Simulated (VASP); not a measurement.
A run of VASP 6.6.1 is set up as follows.

Contents of POSCAR:

```
MgGeSb2
1.0
    8.8082160000      0.0000000000      0.0000000000
    0.0000000000      8.8082160000      0.0000000000
    0.0000000000      0.0000000000      6.4976870000
Mg Sb Ge
4 8 4
Direct
   -0.0017593801     -0.0102298808      0.0052929604
    0.0044585646      0.5028400757     -0.0117338678
    0.4962201199      0.0055713893      0.0016716718
    0.5084816267      0.5084691384      0.0082935666
    0.0070929232      0.2553121994      0.2603515682
    0.2459616113     -0.0060628622      0.7397133780
    0.0001735879      0.7418081028      0.2614325682
    0.2423879024      0.5036319500      0.7457661472
    0.4999109922      0.2413367247      0.2589652287
    0.7468335245      0.0057412307      0.7515492821
    0.4980455747      0.7494132751      0.2506271847
    0.7475131173      0.4887709384      0.7356436221
    0.2474771282      0.2561690131      0.5090639177
    0.2481375343      0.7465201807      0.5016832913
    0.7594808075      0.2477618623      0.4802376600
    0.7445982251      0.7611967054      0.4971799965
```

Contents of INCAR.step1:

```
PREC     = Accurate       # precision mode
ENCUT    = 520            # plane-wave cutoff, eV
ISMEAR   = -1             # smearing method
SIGMA    = 0.069          # smearing width, eV
LREAL    = Auto         
LASPH    = True           # aspherical terms in the spheres
NELM     = 80             # most SCF steps
NBANDS   = 66             # bands
GGA      = PE             # functional
ALGO     = Normal         # electronic algorithm
EDIFF    = 1E-4           # SCF threshold, eV
LWAVE    = True           # write WAVECAR
LCHARG   = False          # write CHGCAR
```

The input INCAR.step2:

```
PREC     = Accurate       # precision mode
ENCUT    = 520            # plane-wave cutoff, eV
EDIFF    = 1E-6           # SCF threshold, eV
ISMEAR   = -1             # smearing method
SIGMA    = 0.069          # smearing width, eV
LREAL    = Auto         
LASPH    = True           # aspherical terms in the spheres
NELM     = 80             # most SCF steps
ALGO     = Normal         # electronic algorithm
ISIF     = 2              # what is computed and relaxed
LWAVE    = False          # write WAVECAR
LCHARG   = True           # write CHGCAR
METAGGA  = R2SCAN         # meta-GGA
LMIXTAU  = True         
LELF     = True           # ELF
LVHAR    = True         
NBANDS   = 66             # bands
ISTART   = 1
```

KPOINTS

```
regular mesh
0
Gamma
  2 2 2
```

Potentials or basis: VASP PAW PBE potentials, release 64 (Mg, Sb, Ge_d).

Run with:

```sh
$ cat potpaw_PBE.64/Mg/POTCAR potpaw_PBE.64/Sb/POTCAR potpaw_PBE.64/Ge_d/POTCAR > POTCAR
$ cp INCAR.step1 INCAR
$ mpirun -np 1 vasp_std > vasp.out
$ cp INCAR.step2 INCAR
$ mpirun -np 1 vasp_std > vasp.out
```

Task: Estimate the largest force.

Result: 1.132 eV/Å.

Task: Estimate the band gap on the k mesh.

Result: Zero (bands 52 and 53 overlap by 0.28 eV).

Task: What does it give for the pressure?

Result: 0.4 GPa.

Forces on the atoms (eV/Å):
```
Mg   0.114  0.320  0.055
Mg  -0.786 -0.157  0.349
Mg  -0.230 -0.391 -0.283
Mg  -0.319 -0.849 -0.382
Sb   0.219 -0.327 -0.518
Sb   0.001  0.302 -0.071
Sb  -0.215  0.199  0.290
Sb   1.116 -0.027 -0.189
Sb  -0.115  0.834  0.353
Sb   0.168  0.071 -0.673
Sb  -0.091  0.499  0.684
Sb   0.074  0.533 -0.407
Ge   0.349 -0.441 -0.030
Ge   0.130  0.136 -0.278
Ge  -0.584 -0.082  0.735
Ge   0.170 -0.620  0.364
```

Caveat: the k points lie up to 0.48 Å⁻¹ apart; the atoms stand as in a frame of molecular dynamics; the PAW data sets were made with another functional, which shifts forces and pressure a little; spin-orbit coupling is left out, which moves the levels of the heavy elements.

Time and hardware: the r2SCAN single point behind this (16 atoms in its input) took 10 min of wall time on one MPI rank of Intel Xeon Platinum 8488C (Sapphire Rapids). The host was shared with other jobs, which can slow a run.
